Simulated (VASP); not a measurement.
# Ga2O3: single point with r2SCAN

Crystal: Ga2O3.

```xyz
10
Lattice="2.4923 1.4389 4.4806 -2.4923 1.4389 4.4806 0.0000 -2.8778 4.4806" Properties=species:S:1:pos:R:3 pbc="T T T"
Ga    0.0000    0.0000    4.7776
Ga    0.0000    0.0000    1.9433
Ga    0.0000    0.0000    8.6643
Ga    0.0000    0.0000   11.4986
O    -0.9788    1.4389    7.8411
O    -0.7567   -1.5671    7.8411
O     1.7355    0.1282    7.8411
O     0.9788   -1.4389    5.6008
O     0.7567    1.5671    5.6008
O    -1.7355   -0.1282    5.6008
```

- Program: VASP 6.6.1
- Task: single point
- Functional: r2SCAN
- Potentials or basis: VASP PAW PBE potentials, release 64 (Ga_d, O)
- Cutoff: 520 eV
- k mesh: 6 × 6 × 6
- Occupations: fermi-dirac, width 0.02 eV
- Spin: no spin polarisation
- Dipole correction: no
- Further INCAR settings: ALGO = Normal; EDIFF = 1e-06; NBANDS = 55

The pressure is 1.9 GPa, the largest force is 0.041 eV/Å and the band gap on the k mesh is 3.54 eV (least direct gap 3.80 eV).

Forces in eV/Å, atoms in the order of the input:
```
Ga   0.000  0.000 -0.034
Ga   0.000  0.000  0.034
Ga   0.000  0.000  0.034
Ga   0.000  0.000 -0.034
O   -0.041  0.000  0.000
O    0.021 -0.036  0.000
O    0.021  0.036  0.000
O    0.041  0.000  0.000
O   -0.021  0.036  0.000
O   -0.021 -0.036  0.000
```

Stress tensor (GPa, compression positive):
```
2.12 0.00 0.00
0.00 2.12 0.00
0.00 0.00 1.44
```

Levels at points of the mesh, in eV from the valence-band top:
```
           k point  band 41  band 42  band 43  band 44  band 45  band 46  band 47  band 48
(0.00, 0.00, 0.00)    -0.31    -0.31    -0.26    -0.26     3.54     7.50     7.66     9.78
(0.50, 0.00, 0.00)    -1.00    -1.00    -0.16    -0.16     7.21     7.21     7.54     7.54
(0.50, 0.50, 0.00)    -0.87    -0.70    -0.25    -0.14     7.37     7.56     8.43     8.58
(0.50, 0.50, 0.50)    -0.30    -0.30    -0.30    -0.30     6.64     6.64     8.72     8.72
```

Wall time 14 min on 1 thread of Intel(R) Xeon(R) Platinum 8259CL CPU @ 2.50GHz (Skylake/Cascade Lake), on a shared host, peak memory 0.33 GiB.

Caveat: the PAW data sets were made with another functional, which shifts forces and pressure a little. A k mesh can miss the band edges.
